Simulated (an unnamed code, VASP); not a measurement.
HfO2 in VASP and in the unnamed code

```
Hf O
1.0
     3.07000    0.00000    0.00000
    -1.53500    2.65870    0.00000
     0.00000    0.00000   32.00000
Hf O
1 2
Direct
  0.00000 0.00000 0.50000
  0.33333 0.66667 0.52938
  0.66667 0.33333 0.47063
```

Alike in both runs: task single point; functional PBE; dispersion D3(BJ); k mesh 9 × 9 × 1; occupations gaussian, width 0.02 eV; no spin polarisation.

```csv
,VASP,unnamed code
version,VASP 6.6.1,unnamed code
potentials or method,"VASP PAW PBE potentials, release 64 (Hf_pv, O), cutoff 520 eV","scalar-relativistic, plane waves, PAW"
valence electrons in the cell,22,38
```

```csv
,VASP,unnamed code,unnamed code less VASP
gap on the k mesh at the Fermi level (eV),5.48,5.42,-0.056
least direct gap on the mesh (eV),5.73,5.68,-0.049
rms of the force components (eV/Å),1.085,1.203,+0.1180
```

Atom by atom the forces differ by 0.118 eV/Å (rms over components). VASP's potentials hold 22 valence electrons a cell and the unnamed code's 38, so a difference there can come from the potentials and not from the codes.

Spin-orbit coupling is off throughout.

Run times:

- unnamed code: 5.4 s of wall time on 1 thread of an Arm Neoverse V2, started by `dft run input.yaml --threads 1 --pin off --max-ram 3072MiB --backend cpu --events-out ev --progress --plain --runs-dir out`.

Each time is that of a single run on a shared host, so it is rough. A time includes anything else that the run computed. The unnamed code was a development build. These times show the scale of the cost.
